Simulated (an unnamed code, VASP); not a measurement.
**Two plane-wave programs on Ta2H**

```
CELL_PARAMETERS angstrom
3.34916 0.00000 0.00000
0.00000 3.34916 0.00000
0.00000 0.00000 3.38479
ATOMIC_POSITIONS crystal
H 0.00000 0.00000 0.00000
Ta 0.50000 0.00000 0.74051
Ta 0.00000 0.50000 0.25949
```

Alike in both runs: functional PBEsol; k mesh 10 × 10 × 10; occupations gaussian, width 0.05 eV; no spin polarisation.

The unnamed code relaxed the structure, and its values are those at the end. VASP's run is a single point on that final structure, the one shown.

```csv
,VASP,unnamed code
version,VASP 6.6.1,unnamed code
potentials or method,"VASP PAW PBE potentials, release 64 (H, Ta_pv)","scalar-relativistic, plane waves, PAW"
plane-wave cutoff (eV),520,420
valence electrons in the cell,23,27
```

```csv
,VASP,unnamed code,unnamed code less VASP
gap on the k mesh at the Fermi level (eV),none,none,-
pressure (GPa),0.1,0.0,-0.11
rms of the force components (eV/Å),0.002,0.004,+0.0018
```

VASP's potentials were made for PBE, not for PBEsol. A gap of «none» marks a metal or a gap that the smearing closes. VASP's potentials hold 23 valence electrons a cell and the unnamed code's 27, so a difference there can come from the potentials and not from the codes.

Spin-orbit coupling is off throughout.

Cost of the runs:

- unnamed code: 11 s of wall time on 8 threads of an Arm Neoverse N1, started by `dft run input.yaml --threads 8 --pin off --max-ram 15360MiB --backend cpu --events-out ev --progress --plain --runs-dir out`.

Each time is that of a single run on a shared host, so it is rough. The unnamed code's time covers its whole relaxation, of 5 steps. The unnamed code was a development build. These times show the scale of the cost.
